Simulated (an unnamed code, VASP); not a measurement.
SbPt in VASP and in the unnamed code

The input INCAR:

```
SYSTEM = SbPt
PREC     = Accurate       ! precision mode
ENCUT    = 600            ! plane-wave cutoff, eV
EDIFF    = 1E-6           ! SCF threshold, eV
ISMEAR   = 0              ! smearing method
SIGMA    = 0.1            ! smearing width, eV
LREAL    = .FALSE.        ! projectors in reciprocal space
LASPH    = .TRUE.         ! aspherical terms in the spheres
NELM     = 80             ! most SCF steps
ALGO     = Normal         ! electronic algorithm
ISIF     = 3              ! what is computed and relaxed
LWAVE    = .FALSE.        ! write WAVECAR
LCHARG   = .FALSE.        ! write CHGCAR
GGA      = PS             ! functional
IBRION   = 2              ! ionic algorithm
NSW      = 100            ! ionic steps
EDIFFG   = -0.005         ! ionic threshold
```

Contents of KPOINTS:

```
Automatic mesh
0
G
  12 12 4
  0 0 0
```

File POSCAR:

```
SbPt
1.0
    3.8453200000      0.0000000000      0.0000000000
   -1.9226600000      3.3301450000      0.0000000000
    0.0000000000      0.0000000000      9.4190710000
Pt Sb
3 3
Direct
    0.0000000000      0.0000000000      0.0000000000
    0.3333333300      0.6666666700      0.3333333300
    0.6666666700      0.3333333300      0.6666666700
    0.6666666700      0.3333333300      0.1666666700
    0.0000000000      0.0000000000      0.5000000000
    0.3333333300      0.6666666700      0.8333333300
```

Input for the unnamed code:

```yaml
crystal:
  lattice:
    - [3.84532, 0.0, 0.0]
    - [-1.92266, 3.330145, 0.0]
    - [0.0, 0.0, 9.419071]
  atoms:
    - { symbol: Pt, position: [0.0, 0.0, 0.0] }
    - { symbol: Sb, position: [0.66666667, 0.33333333, 0.16666667] }
    - { symbol: Pt, position: [0.33333333, 0.66666667, 0.33333333] }
    - { symbol: Sb, position: [0.0, 0.0, 0.5] }
    - { symbol: Pt, position: [0.66666667, 0.33333333, 0.66666667] }
    - { symbol: Sb, position: [0.33333333, 0.66666667, 0.83333333] }
basis:
  ecutwfc: 420
kpoints:
  mp_grid: { grid: [12, 12, 4] }
hamiltonian:
  xc: pbesol
scf:
  occupations: { method: gaussian, width: 0.1 }
output:
  forces: true
  stress: true
  eigenvalues: true
relax:
  adjacent_minimum: "off"
  f_tol: 0.005
  max_steps: 80
  cell: { stress_tol: 0.05 }
```

Alike in both runs: task relaxation of cell and atoms; functional PBEsol; k mesh 12 × 12 × 4; occupations gaussian, width 0.1 eV; no spin polarisation.

|  | VASP | unnamed code |
| --- | --- | --- |
| version | VASP 6.6.1 | unnamed code |
| potentials or method | VASP PAW PBE potentials, release 64 (Pt, Sb) | scalar-relativistic, plane waves, PAW |
| plane-wave cutoff (eV) | 600 | 420 |
| valence electrons in the cell | 45 | 99 |

|  | VASP | unnamed code | unnamed code less VASP |
| --- | --- | --- | --- |
| gap on the k mesh at the Fermi level, each at its own relaxed structure (eV) | none | none | - |
| relaxed volume (Å³/atom) | 20.44 | 20.47 | +0.031 |

VASP's potentials were made for PBE, not for PBEsol. A gap of «none» marks a metal or a gap that the smearing closes. VASP's potentials hold 45 valence electrons a cell and the unnamed code's 99, so a difference there can come from the potentials and not from the codes.

Neither program's run includes spin-orbit coupling.

Cost of the runs:

|  | VASP | unnamed code |
| --- | --- | --- |
| wall time | not given | 146 s |
| run on | 1 core | 1 thread |
| processor | Intel Xeon 8259CL | Arm Neoverse V1 |
| launch command | `mpirun -np 1 vasp_std > vasp.out` | `dft run input.yaml --threads 1 --pin off --max-ram 2560MiB --backend cpu --events-out ev --progress --plain --runs-dir out` |

Each run was timed once on a host shared with other jobs, which can slow it. The unnamed code's time covers its whole relaxation, of 5 steps. The unnamed code was a development build.
